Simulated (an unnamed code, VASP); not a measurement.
SnSe: VASP beside the unnamed code

```
Sn Se
1.0
     4.52388    0.00000    0.00000
     0.00000    4.52388    0.00000
     0.00000    0.00000    9.86214
Sn Se
2 2
Direct
  0.50000 0.00000 0.37223
  0.00000 0.50000 0.62777
  0.50000 0.00000 0.61604
  0.00000 0.50000 0.38396
```

Alike in both runs: task single point; functional LDA; k mesh 8 × 8 × 4; occupations gaussian, width 0.05 eV; no spin polarisation.

|  | VASP | unnamed code |
| --- | --- | --- |
| version | VASP 6.6.1 | unnamed code |
| potentials or method | VASP PAW LDA potentials, release 64 (Sn_d, Se) | scalar-relativistic, plane waves, PAW |
| plane-wave cutoff (eV) | 520 | 420 |
| valence electrons in the cell | 40 | 60 |

VASP gave:

| Item | Value |
| --- | --- |
| gap on the k mesh at the Fermi level (eV) | 1.30 |
| least direct gap on the mesh (eV) | 1.30 |
| rms of the force components (eV/Å) | 1.244 |

Estimate the unnamed code's values.

gap on the k mesh at the Fermi level (eV): 1.32; least direct gap on the mesh (eV): 1.32; rms of the force components (eV/Å): 1.219.

LDA's correlation is that of Perdew and Zunger in VASP and of Perdew and Wang (1992) in the unnamed code. Atom by atom the forces differ by 0.025 eV/Å (rms over components). VASP's potentials hold 40 valence electrons a cell and the unnamed code's 60, so a difference there can come from the potentials and not from the codes.

Run times:

|  | VASP | unnamed code |
| --- | --- | --- |
| wall time | not given | 9.2 s |
| run on | 1 core | 1 thread |
| processor | Intel Xeon 8259CL | not recorded |
| launch command | `mpirun -np 1 vasp_std > vasp.out` | `dft run input.yaml --threads 1 --pin off --max-ram 1228MiB --backend cpu --events-out ev --progress --plain --runs-dir out` |

Each run was timed once on a host shared with other jobs, which can slow it. A time includes anything else that the run computed. The unnamed code was a development build.
